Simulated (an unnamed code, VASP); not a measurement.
## One calculation of ZnSe, two programs

```
CELL_PARAMETERS angstrom
0.02834 2.84797 2.84797
2.84797 0.02834 2.84797
2.84797 2.84797 0.02834
ATOMIC_POSITIONS crystal
Zn 0.00000 0.00000 0.00000
Se 0.25000 0.25000 0.25000
```

Alike in both runs: task single point; functional LDA; k mesh 6 × 6 × 6; occupations gaussian, width 0.02 eV; no spin polarisation.

```csv
,VASP,unnamed code
version,VASP 6.6.1,unnamed code
potentials or method,"VASP PAW LDA potentials, release 64 (Zn, Se), cutoff 500 eV","plane waves, PAW"
valence electrons in the cell,18,28
```

```csv
,VASP,unnamed code,unnamed code less VASP
pressure (GPa),-3.0,-3.4,-0.30
"traceless stress, the component that is largest in VASP (GPa)",-0.54,-0.53,+0.010
```

LDA's correlation is that of Perdew and Zunger in VASP and of Perdew and Wang (1992) in the unnamed code. VASP's potentials hold 18 valence electrons a cell and the unnamed code's 28, so a difference there can come from the potentials and not from the codes.
